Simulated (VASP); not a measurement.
Here is a VASP 6.6.1 calculation.

File INCAR:

```
ALGO = Normal
EDIFF = 1E-6
ENCUT = 520
GGA = PS
ISIF = 2
ISMEAR = 0
LASPH = T
LCHARG = F
LREAL = F
LWAVE = F
NBANDS = 34
NELM = 80
PREC = Accurate
SIGMA = 0.02
```

Contents of KPOINTS:

```
k-points
0
Gamma
  6 6 4
```

The input POSCAR:

```
SiO2
1.0
    4.2847484088     -2.4737402360      0.0000462016
    4.2847484088      2.4737402360      0.0000462016
    0.0000586774      0.0000000000      5.4404978828
Si O
3 6
Direct
    0.4701833849      0.0001134209      0.1666673839
    0.5296136355      0.4703863645      0.5000000000
   -0.0001134209      0.5298166151      0.8333326161
    0.2669305030      0.5875811926      0.7145415197
    0.8544249610      0.4125986337      0.6187956981
    0.5874013663      0.1455750390      0.3812043019
    0.1453525042      0.2671617414      0.0478989304
    0.4124188074      0.7330694970      0.2854584803
    0.7328382586      0.8546474958      0.9521010696
```

Potentials or basis: VASP PAW PBE potentials, release 64 (Si, O).

Run with:

```console
$ cat potpaw_PBE.64/Si/POTCAR potpaw_PBE.64/O/POTCAR > POTCAR
$ mpirun -np 1 vasp_std > vasp.out
```

(1) Estimate the largest force.

(2) Estimate the band gap on the k mesh.

(3) Estimate the pressure.

Answers

(1) 0.022 eV/Å.

(2) 5.72 eV, indirect (least direct gap 6.04 eV).

(3) 0.6 GPa.

Caveat: the PAW data sets were made with another functional, which shifts forces and pressure a little.

Run time: the PBEsol single point behind this (9 atoms in its input) took 1.9 min of wall time on one MPI rank of Intel Xeon 6975P-C (Granite Rapids). The host was shared, so the time is rough.
